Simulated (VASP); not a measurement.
Wanted: the native input for a VASP 6.6.1 run.

```yaml
Task: single point
Functional: PBEsol
Potentials_or_basis: VASP PAW PBE potentials, release 64 (Hf_pv)
Cutoff: 500 eV
k_mesh: 15 × 15 × 8
Occupations: gaussian, width 0.1 eV
Spin: no spin polarisation
Dipole_correction: no
Further_INCAR_settings: ALGO = Normal; EDIFF = 1e-06; NBANDS = 17
```

The structure of Hf lies in POSCAR:

```
Hf
1.0
    3.1605956811      0.0000000000      0.0000000000
   -1.5802978405      2.7371561509      0.0000000000
    0.0000000000      0.0000000000      4.9951444064
Hf
2
Direct
    0.3333333333      0.6666666667      0.2500000000
    0.6666666667      0.3333333333      0.7500000000
```

The input as run:

INCAR

```
PREC     = Accurate       # precision mode
ENCUT    = 500            # plane-wave cutoff, eV
EDIFF    = 1E-6           # SCF threshold, eV
ISMEAR   = 0              # smearing method
SIGMA    = 0.1            # smearing width, eV
LREAL    = F              # projectors in reciprocal space
LASPH    = T              # aspherical terms in the spheres
NELM     = 120            # most SCF steps
ALGO     = Normal         # electronic algorithm
ISIF     = 2              # what is computed and relaxed
LWAVE    = F              # write WAVECAR
LCHARG   = F              # write CHGCAR
GGA      = PS             # functional
NBANDS   = 17             # bands
GGA_COMPAT= F
```

KPOINTS

```
regular mesh
0
Gamma
  15 15 8
```

Potentials or basis: VASP PAW PBE potentials, release 64 (Hf_pv).

The run is started by

```sh
$ cat potpaw_PBE.64/Hf_pv/POTCAR > POTCAR
$ mpirun -np 1 vasp_std > vasp.out
```

It gave:

```json
{
  "Pressure": "-0.4 GPa",
  "Band gap on the k mesh": "zero (bands 10 and 11 overlap by 1.61 eV)"
}
```

Caveat: the PAW data sets were made with another functional, which shifts forces and pressure a little; spin-orbit coupling is left out, which moves the levels of the heavy elements.

It took 68 s on 1 thread of Intel Xeon 8481C, with other jobs on the host, peak memory 0.21 GiB.
